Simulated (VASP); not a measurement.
The system is Fe.

```
Fe
1.0
    -1.43571    1.43571    1.43571
     1.43571   -1.43571    1.43571
     1.43571    1.43571   -1.43571
Fe
1
Direct
  0.00000 0.00000 0.00000
```

Base run:

```yaml
Program: VASP 6.6.1
Functional: r2SCAN
Potentials_or_basis: VASP PAW PBE potentials, release 64 (Fe)
Cutoff: 660 eV
k_mesh: 12 × 12 × 12
Occupations: fermi-dirac, width 0.05 eV
Spin: collinear spin, ferromagnetic start
Starting_moments: "[1.82] μB"
Fixed_moment: 1.82 μB
```

Its results: pressure -18.1 GPa; net moment 1.82 μB per cell; site moments Fe +1.89 μB.

**Question.** After a change of settings the same cell gave: pressure 0.1 GPa; net moment 2.70 μB per cell; site moments Fe +2.77 μB. Which change was it?
A. fixed moment from 1.82 μB to 4.85 μB; moments at the start from [1.82] to [4.85]
B. fixed moment from 1.82 μB to 3.63 μB; moments at the start from [1.82] to [3.63]
C. fixed moment from 1.82 μB to 0.61 μB; moments at the start from [1.82] to [0.61]
D. fixed moment from 1.82 μB to none; moments at the start from [1.82] to [4.0]

**Answer.** D.

Caveats: the PAW data sets were made with another functional, which shifts forces and pressure a little; the cell stands under tension (at least some runs); the total moment is fixed, so each spin has its own Fermi level and the state may be an excited one (at least some runs).

Timing: 5 timed runs behind this (r2SCAN single point) took 61 s to 2.1 min of wall time each (median 88 s), on one MPI rank of Intel Xeon 8481C. Launch command: `mpirun -np 1 vasp_std > vasp.out`. The hosts were shared, so the times are rough.
